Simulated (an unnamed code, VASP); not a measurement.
# One calculation of PbF2, two programs

Contents of INCAR:

```
SYSTEM = PbF2
PREC = Accurate
ENCUT = 520
EDIFF = 1E-6
ISMEAR = 0
SIGMA = 0.05
LREAL = .False.
LASPH = .True.
NELM = 60
ALGO = Normal
ISIF = 2
LWAVE = .False.
LCHARG = .False.
GGA = PE
NBANDS = 21
```

The input KPOINTS:

```
regular mesh
0
Gamma
  10 10 10
  0 0 0
```

POSCAR

```
PbF2
1.0
    2.1210841894      1.2592687745      3.4782707660
   -2.1210841894      1.2592687745      3.4782707660
    0.0000000000     -2.4145568086      3.4415325101
Pb F
1 2
Direct
    0.0000000000      0.0000000000      0.0000000000
    0.2499510902      0.2499510902      0.2499510902
    0.7500489098      0.7500489098      0.7500489098
```

Input for the unnamed code:

```yaml
crystal:
  lattice:
    - [2.1210841894, 1.2592687745, 3.478270766]
    - [-2.1210841894, 1.2592687745, 3.478270766]
    - [0.0, -2.4145568086, 3.4415325101]
  atoms:
    - { symbol: Pb, position: [0.0, 0.0, 0.0] }
    - { symbol: F, position: [0.2499510902, 0.2499510902, 0.2499510902] }
    - { symbol: F, position: [0.7500489098, 0.7500489098, 0.7500489098] }
basis:
  ecutwfc: 420
  ecutrho_ratio: 4
kpoints:
  mp_grid: { grid: [10, 10, 10] }
hamiltonian:
  xc: pbe
scf:
  occupations: { method: gaussian, width: 0.05 }
output:
  forces: true
  stress: true
  eigenvalues: true
```

Change from the starting cell: strain e4 = +0.02, atoms carried along.

Alike in both runs: task single point; functional PBE; k mesh 10 × 10 × 10; occupations gaussian, width 0.05 eV; no spin polarisation.

|  | VASP | unnamed code |
| --- | --- | --- |
| version | VASP 6.6.1 | unnamed code |
| potentials or method | VASP PAW PBE potentials, release 64 (Pb_d, F) | scalar-relativistic, plane waves, PAW |
| plane-wave cutoff (eV) | 520 | 420 |
| valence electrons in the cell | 28 | 28 |

|  | VASP | unnamed code | unnamed code less VASP |
| --- | --- | --- | --- |
| gap on the k mesh at the Fermi level (eV) | 4.39 | 4.39 | +0.004 |
| least direct gap on the mesh (eV) | 4.54 | 4.54 | +0.003 |
| pressure (GPa) | -0.2 | 0.0 | +0.21 |
| traceless stress, the component that is largest in VASP (GPa) | -0.55 | -0.54 | +0.004 |
| rms of the force components (eV/Å) | 0.012 | 0.012 | -0.0002 |

Atom by atom the forces differ by 0.000 eV/Å (rms over components). The functional is the same, so the differences come from potentials, cutoffs and numerics.

Neither program's run includes spin-orbit coupling.

Time and hardware:

|  | unnamed code | VASP |
| --- | --- | --- |
| wall time | 6.8 s | not given |
| run on | 2 threads | 1 core |
| processor | Arm Neoverse V1 | Intel Xeon 6975P-C (Granite Rapids) |
| launch command | `dft run input.yaml --threads 2 --pin off --max-ram 2662MiB --backend cpu --events-out ev --progress --plain --runs-dir out` | `mpirun -np 1 vasp_std > vasp.out` |

Each time is that of a single run on a host shared with other jobs, which can slow it. A time includes anything else that the run computed. The unnamed code was a development build. These times show the scale of the cost.
